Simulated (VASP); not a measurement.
The system is HoTeI.

```xyz
3
Lattice="5.5721 0.0000 0.0000 -2.7860 4.8255 0.0000 0.0000 0.0000 3.4269" Properties=species:S:1:pos:R:3 pbc="T T T"
Ho    2.7860    1.6085    0.0000
Te    0.0000    0.0000    1.7134
I     0.0000    3.2170    1.7134
```

The cell was generated, and may not be a known phase.

| Item | Value |
| --- | --- |
| Program | VASP 6.6.1 |
| Task | relaxation of cell and atoms |
| Functional | PBE |
| Potentials or basis | VASP PAW PBE potentials, release 64 (Ho_3, Te, I), 4f in core |
| Cutoff | 500 eV |
| k mesh | 6 × 6 × 6 |
| Occupations | gaussian, width 0.1 eV |
| Spin | no spin polarisation |

At the start: pressure 0.8 GPa; volume 30.71 Å³/atom.

Q: Where does the relaxation end?

A: Over 3 steps the energy falls by 5.5 meV/atom and the volume is 31.16 Å³/atom (+1.4 %); space group P-6m2 (No. 187, to 0.1 Å) before and after.

The path:
| step | energy change (eV) | largest force (eV/Å) | pressure (GPa) | volume (Å³) |
| --- | --- | --- | --- | --- |
| 1 | 0.0000 | 0.0000 | 0.77 | 92.14 |
| 2 | -0.0131 | 0.0000 | -0.29 | 94.10 |
| 3 | -0.0165 | 0.0000 | 0.01 | 93.47 |

Final structure:
```
CELL_PARAMETERS angstrom
5.55967 0.00000 0.00000
-2.77983 4.81481 0.00000
0.00000 0.00000 3.49193
ATOMIC_POSITIONS crystal
Ho 0.66667 0.33333 0.00000
Te 0.00000 0.00000 0.50000
I 0.33333 0.66667 0.50000
```

Caveat: the run has no spin polarisation.

The PBE cell relaxation behind this (3 atoms in its input) took 57 s (wall time) on one MPI rank of AMD EPYC 9R45 (Zen 5). Command: `mpirun -np 1 vasp_std > vasp.out`. The host was shared, so the time is rough.
